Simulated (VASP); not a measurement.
System: SrCl2, a slab with vacuum.

```
Sr Cl
1.0
     4.43155    0.00000    0.00000
    -2.21578    3.83784    0.00000
     0.00000    0.00000   30.64340
Sr Cl
1 2
Direct
  0.00000 0.00000 0.29370
  0.33333 0.66667 0.33915
  0.66667 0.33333 0.24826
```

Base run:

- Program: VASP 6.6.1
- Functional: PBE
- Potentials or basis: VASP PAW PBE potentials, release 64 (Sr_sv, Cl)
- Cutoff: 520 eV
- k mesh: 6 × 6 × 1
- Occupations: gaussian, width 0.01 eV
- Spin: no spin polarisation

Its results: band gap on the k mesh 5.81 eV (least direct gap 5.90 eV); largest force 0.075 eV/Å.

Question: The run is repeated on the same cell with these changes: functional from PBE to r2SCAN. What comes out?

Answer: Band gap on the k mesh 6.62 eV (least direct gap 6.70 eV); largest force 0.015 eV/Å.

Caveats: the PAW data sets were made with another functional, which shifts forces and pressure a little (at least some runs).

A k mesh can miss the band edges.

Wall time of the runs with 3 atoms in the input: PBE single point, 4.1 min; r2SCAN single point, 17 min. They ran on one MPI rank of Intel Xeon 8259CL. Launch command: `mpirun -np 1 vasp_std > vasp.out`. The times give a sense of scale, and aren't a controlled comparison. The hosts were shared with other jobs.
